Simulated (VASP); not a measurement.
# AlN (P1) in VASP: further runs

AlN is run at these levels: r2SCAN; tasks: single point.

Everything below comes from runs of VASP 6.6.1. Logs are shortened: lines on timing, memory, paths and dates and some standing lists are left out, and cuts for length are marked.

### 1 The cell of the first run

The typed cell holds 4 atoms: a = 3.111 Å, b = 3.111 Å, c = 4.978 Å, α = 90.00°, β = 90.00°, γ = 120.00°.

### 2 Single point, r2SCAN (all Al atoms moved -0.050 Å, as atom 1 along Cartesian [1 1 1])

POSCAR

```
AlN
1.0
    3.1110021516      0.0000000000      0.0000000000
   -1.5555010758      2.6942068945      0.0000000000
    0.0000000000      0.0000000000      4.9780000000
Al N
2 2
Direct
    0.3186968343      0.6559520057     -0.0057990184
    0.6520301676      0.3226186724      0.4942009816
    0.3333333333      0.6666666667      0.3850000000
    0.6666666667      0.3333333333      0.8850000000
```

INCAR.step1

```
SYSTEM = AlN
  PREC = Accurate
  ENCUT = 520
  ISMEAR = 0
  SIGMA = 0.05
  LREAL = .FALSE.
  LASPH = .TRUE.
  NELM = 100
  NBANDS = 16
  GGA = PE
  ALGO = Normal
  EDIFF = 1E-4
  LWAVE = .TRUE.
  LCHARG = .FALSE.
```

INCAR.step2

```
SYSTEM = AlN
  PREC = Accurate
  ENCUT = 520
  EDIFF = 1E-6
  ISMEAR = 0
  SIGMA = 0.05
  LREAL = .FALSE.
  LASPH = .TRUE.
  NELM = 100
  ALGO = Normal
  ISIF = 2
  LWAVE = .FALSE.
  LCHARG = .FALSE.
  METAGGA = R2SCAN
  LMIXTAU = .TRUE.
  NBANDS = 16
  ISTART = 1
```

KPOINTS

```
Automatic mesh
0
G
  12 12 6
  0 0 0
```

Potentials or basis: VASP PAW PBE potentials, release 64 (Al, N).

Started as:

```bash
> cat potpaw_PBE.64/Al/POTCAR potpaw_PBE.64/N/POTCAR > POTCAR
> cp INCAR.step1 INCAR
> mpirun -np 1 vasp_std > vasp.out
> cp INCAR.step2 INCAR
> mpirun -np 1 vasp_std > vasp.out
```

OUTCAR:

```text
SYSTEM = AlN
   PREC = Accurate
   ENCUT = 520
   EDIFF = 1E-6
   ISMEAR = 0
   LREAL = .FALSE.
   LASPH = .TRUE.
   NELM = 100
   ISIF = 2
   METAGGA = R2SCAN
   ISTART = 1

 ion  position               nearest neighbor table
   1  0.319  0.656  0.994-   4 1.84   4 1.89   4 1.90   3 1.95   2 3.07   2 3.07   2 3.07   2 3.07
                             2 3.07   2 3.07
   2  0.652  0.323  0.494-   3 1.85   3 1.87   3 1.91   4 1.95   1 3.07   1 3.07   1 3.07   1 3.07
                             1 3.07   1 3.07
   3  0.333  0.667  0.385-   2 1.85   2 1.87   2 1.91   1 1.95
   4  0.667  0.333  0.885-   1 1.84   1 1.89   1 1.90   2 1.95

  LATTYP: Found a hexagonal cell.
 ALAT       =     3.1110021516
 C/A-ratio  =     1.6001274694

  Lattice vectors:

 A1 = (   3.1110021516,   0.0000000000,   0.0000000000)
 A2 = (  -1.5555010758,   2.6942068945,   0.0000000000)
 A3 = (   0.0000000000,   0.0000000000,   4.9780000000)

Analysis of symmetry for initial positions (statically):
=====================================================================
 Subroutine PRICEL returns:
 Original cell was already a primitive cell.

 Routine SETGRP: Setting up the symmetry group for a
 hexagonal supercell.

 Subroutine GETGRP returns: Found  1 space group operations
 (whereof  1 operations were pure point group operations)
 out of a pool of 24 trial point group operations.

The static configuration has the point symmetry C_1 .

Analysis of symmetry for dynamics (positions and initial velocities):
=====================================================================
 Subroutine PRICEL returns:
 Original cell was already a primitive cell.

 Routine SETGRP: Setting up the symmetry group for a
 hexagonal supercell.

 Subroutine GETGRP returns: Found  1 space group operations
 (whereof  1 operations were pure point group operations)
 out of a pool of 24 trial point group operations.

The dynamic configuration has the point symmetry C_1 .

 Subroutine INISYM returns: Found  1 space group operations
 (whereof  1 operations are pure point group operations),
 and found     1 'primitive' translations

----------------------------------------------------------------------------------------

                                     Primitive cell

[... 80 lines left out ...]
   dimension x,y,z NGXF=    48 NGYF=   48 NGZF=   80
   ions per type =               2   2
   NGX,Y,Z   is equivalent  to a cutoff of  12.83, 12.83, 13.36 a.u.
   NGXF,Y,Z  is equivalent  to a cutoff of  25.65, 25.65, 26.72 a.u.
 SYSTEM =  AlN
   PREC   = accura    normal or accurate (medium, high low for compatibility)
   ISTART =      1    job   : 0-new  1-cont  2-samecut
   ICHARG =      0    charge: 1-file 2-atom 10-const
   ISPIN  =      1    spin polarized calculation?
   LNONCOLLINEAR =      F non collinear calculations
   LSORBIT =      F    spin-orbit coupling
   LASPH  =      T    aspherical Exc in radial PAW
   ENCUT  =  520.0 eV  38.22 Ry    6.18 a.u.   5.78  5.78  9.26*2*pi/ulx,y,z
   NELM   =    100;   NELMIN=  2; NELMDL=  0     # of ELM steps
   EDIFF  = 0.1E-05   stopping-criterion for ELM
   LREAL  =      F    real-space projection
[... 7 lines left out ...]
   TEBEG  =    0.0;   TEEND  =   0.0 temperature during run
   PSTRESS=    0.0 pullay stress
   NELECT =      16.0000    total number of electrons
   NUPDOWN=      -1.0000    fix difference up-down
   EMIN   =  10.00;   EMAX   =-10.00  energy-range for DOS
   EFERMI =   0.00;   METHOD = LEGACY
   ISMEAR =     0;   SIGMA  =   0.05  broadening in eV -4-tet -1-fermi 0-gaus
   EFERMI_NEDOS =   21; number of points for ismear=-14 and -15
   IALGO  =     38    algorithm
   IMIX   =      4    mixing-type and parameters
     AMIX     =   0.40;   BMIX     =  1.00
     AMIX_MAG =   1.60;   BMIX_MAG =  1.00
  volume/ion in A,a.u.               =      10.43        70.39
  Fermi-wavevector in a.u.,A,eV,Ry     =   1.189377  2.247596 19.247033  1.414617
  Thomas-Fermi vector in A             =   2.325485
   LORBIT       =      0    0 simple, 1 ext, 2 COOP (PROOUT), +10 PAW based schemes
   METAGGA = R2SCAN    functional components
   LHFCALC =     F    Hartree Fock is set to
   AEXX    =    0.0000 exact exchange contribution
   IVDW    =     0    specifies the selected vdW correction
   LEPSILON=     F    determine dielectric tensor
   LRPA    =     F    only Hartree local field effects (RPA)
 non-spin polarized calculation
 Gauss-broadening in eV      SIGMA  =   0.05
  energy-cutoff  :      520.00
  volume of cell :       41.72
 maximum number of plane-waves:      1152
   NGX = 11   NGY = 11   NGZ = 19

 number of electron      15.9999998 magnetization

 Free energy of the ion-electron system (eV)
  ---------------------------------------------------
  ext. energy  EPLUGINS =         0.00000000
  ---------------------------------------------------
  free energy    TOTEN  =       -38.40377235 eV

  energy without entropy =      -38.40377235  energy(sigma->0) =      -38.40377235

 E-fermi :   6.3471     XC(G=0): -11.4054

 val. band max:        6.0562506322   @ k =   0.0000   0.0000   0.0000
 cond. band min:      10.7896050533   @ k =   0.0000   0.0000   0.0000
 fundamental gap:      4.7333544211
 Fermi energy:         6.3471120214

 k-point     1 :       0.0000    0.0000    0.0000
  band No.  band energies     occupation
      1     -10.0745      2.00000
      2      -7.9603      2.00000
      3      -0.1107      2.00000
      4       4.9229      2.00000
      5       4.9260      2.00000
      6       5.6046      2.00000
[... 433 lines left out ...]
      3       0.6220      2.00000
      4       2.9498      2.00000
      5       3.4688      2.00000
      6       4.4780      2.00000
[... 8 lines left out ...]
     15      19.4996      0.00000
     16      19.9339      0.00000

 [... further k-points ...]
[... 5 lines left out ...]
  --------------------------------------------------------------------------------------
  -------------------------------------------------------------------------------------
  Total        0.2847794      0.2845230     -1.0924241      0.0346225      0.2882767      0.2883012
  in kB       10.9353597     10.9255127    -41.9484300      1.3294825     11.0696540     11.0705934
  external PRESSURE =      -6.6958525 kB  Pullay stress =       0.0000000 kB

 VOLUME and BASIS-vectors are now :
 -----------------------------------------------------------------------------
  energy-cutoff  :      520.00
  volume of cell :       41.72
      direct lattice vectors                 reciprocal lattice vectors
     3.111002152  0.000000000  0.000000000     0.321439829  0.185583372  0.000000000
    -1.555501076  2.694206895  0.000000000     0.000000000  0.371166744  0.000000000
     0.000000000  0.000000000  4.978000000     0.000000000  0.000000000  0.200883889

 POSITION                                       TOTAL-FORCE (eV/Angst)
 -----------------------------------------------------------------------------------
     -0.02887      1.76727      4.94913         0.541479      0.494282      0.541320
      1.52663      0.86920      2.46013         0.447021      0.494210      0.539645
     -0.00000      1.79614      1.91653        -0.446531     -0.494222     -0.539578
      1.55550      0.89807      4.40553        -0.541969     -0.494270     -0.541388
 -----------------------------------------------------------------------------------
    total drift:                               -0.000096     -0.000094     -0.015262

  FREE ENERGIE OF THE ION-ELECTRON SYSTEM (eV)
  ---------------------------------------------------
  free  energy   TOTEN  =       -38.4037723512 eV

  energy  without entropy=      -38.4037723512  energy(sigma->0) =      -38.40377235
```

OUTCAR.step1:

```text
SYSTEM = AlN
   PREC = Accurate
   ENCUT = 520
   ISMEAR = 0
   LREAL = .FALSE.
   LASPH = .TRUE.
   NELM = 100
[... 686 lines left out ...]
      1.52663      0.86920      2.46013         0.434356      0.480883      0.515911
     -0.00000      1.79614      1.91653        -0.433837     -0.480881     -0.515855
      1.55550      0.89807      4.40553        -0.527980     -0.480930     -0.517630
 -----------------------------------------------------------------------------------
    total drift:                               -0.001044     -0.001041     -0.000510

  FREE ENERGIE OF THE ION-ELECTRON SYSTEM (eV)
  ---------------------------------------------------
  free  energy   TOTEN  =       -29.7206706860 eV

  energy  without entropy=      -29.7206706860  energy(sigma->0) =      -29.72067069
```

Wall time 8.2 min (1 thread of Intel Xeon 6975P-C (Granite Rapids), shared host); peak memory 0.35 GiB.

What came out:

| Property | Result |
| --- | --- |
| Free energy | -38.4038 eV |
| Pressure | -0.7 GPa |
| Largest force | 0.912 eV/Å |
| Band gap on the k mesh | 4.73 eV |

Forces on the atoms (eV/Å):
```
Al   0.541  0.494  0.541
Al   0.447  0.494  0.540
N   -0.447 -0.494 -0.540
N   -0.542 -0.494 -0.541
```

Caveat: the cell differs from its parent crystal (all Al atoms moved -0.050 Å, as atom 1 along Cartesian [1 1 1]); the stress differs along the axes, from -4 to 1 GPa; the PAW data sets were made with another functional, which shifts forces and pressure a little. A k mesh can miss the band edges.

### 3 Single point, r2SCAN (all Al atoms moved +0.025 Å, as atom 1 along Cartesian [1 1 1])

Edit POSCAR of step 2 so:

```diff
@@ -8,4 +8,4 @@
 Direct
-    0.3186968343      0.6559520057     -0.0057990184
-    0.6520301676      0.3226186724      0.4942009816
+    0.3406515829      0.6720239972      0.0028995092
+    0.6739849162      0.3386906638      0.5028995092
     0.3333333333      0.6666666667      0.3850000000
```

INCAR.step1

```
PREC = Accurate ; ENCUT = 520
ISMEAR = 0 ; SIGMA = 0.05
LREAL = F ; LASPH = T
NELM = 100 ; NBANDS = 16
GGA = PE ; ALGO = Normal
EDIFF = 1E-4 ; LWAVE = T
LCHARG = F
```

INCAR.step2

```
PREC = Accurate ; ENCUT = 520
EDIFF = 1E-6 ; ISMEAR = 0
SIGMA = 0.05 ; LREAL = F
LASPH = T ; NELM = 100
ALGO = Normal ; ISIF = 2
LWAVE = F ; LCHARG = F
METAGGA = R2SCAN ; LMIXTAU = T
NBANDS = 16 ; ISTART = 1
```

KPOINTS

```
Automatic mesh
0
Gamma
  12 12 6
```

Potentials or basis: VASP PAW PBE potentials, release 64 (Al, N).

Started as:

```bash
> cat potpaw_PBE.64/Al/POTCAR potpaw_PBE.64/N/POTCAR > POTCAR
> cp INCAR.step1 INCAR
> mpirun -np 1 vasp_std > vasp.out
> cp INCAR.step2 INCAR
> mpirun -np 1 vasp_std > vasp.out
```

Wall time 6.1 min (1 thread of Intel Xeon 6975P-C (Granite Rapids), shared host); peak memory 0.36 GiB.

The run converged. Its results:

```
Free energy            : -38.4494 eV
Pressure               : -0.9 GPa
Largest force          : 0.327 eV/Å
Band gap on the k mesh : 4.88 eV
```

Forces in eV/Å, atoms in the order of the input:
```
Al  -0.215 -0.225  0.025
Al  -0.236 -0.225  0.025
N    0.236  0.225 -0.025
N    0.214  0.225 -0.025
```

Stress tensor (GPa, compression positive):
```
-1.01  0.03 -0.57
 0.03 -1.01 -0.57
-0.57 -0.57 -0.75
```

Levels at points of the mesh, in eV from the valence-band top:
| k point | band 4 | band 5 | band 6 | band 7 | band 8 | band 9 | band 10 | band 11 | band 12 | band 13 |
| --- | --- | --- | --- | --- | --- | --- | --- | --- | --- | --- |
| (0.00, 0.00, 0.00) | -0.91 | -0.91 | -0.25 | -0.24 | 0.00 | 4.88 | 7.48 | 11.59 | 11.99 | 11.99 |
| (0.50, 0.00, 0.00) | -4.23 | -3.40 | -2.16 | -1.78 | -0.73 | 6.44 | 6.53 | 9.01 | 11.22 | 11.69 |
| (0.00, 0.50, 0.00) | -4.23 | -3.40 | -2.16 | -1.78 | -0.73 | 6.44 | 6.53 | 9.01 | 11.22 | 11.69 |
| (0.50, 0.50, 0.00) | -4.23 | -3.40 | -2.16 | -1.78 | -0.73 | 6.44 | 6.53 | 9.01 | 11.22 | 11.69 |
| (0.00, 0.00, 0.50) | -3.38 | -0.63 | -0.63 | -0.54 | -0.54 | 7.21 | 7.21 | 11.28 | 11.28 | 12.27 |
| (0.50, 0.00, 0.50) | -5.65 | -1.56 | -1.48 | -1.42 | -1.38 | 5.97 | 5.98 | 10.09 | 10.14 | 12.88 |
| (0.00, 0.50, 0.50) | -5.66 | -1.55 | -1.50 | -1.41 | -1.38 | 5.97 | 5.98 | 10.09 | 10.13 | 12.89 |
| (0.50, 0.50, 0.50) | -5.67 | -1.54 | -1.52 | -1.40 | -1.38 | 5.98 | 5.98 | 10.10 | 10.12 | 12.89 |

Caveat: the cell differs from its parent crystal (all Al atoms moved +0.025 Å, as atom 1 along Cartesian [1 1 1]); the PAW data sets were made with another functional, which shifts forces and pressure a little. A k mesh can miss the band edges.
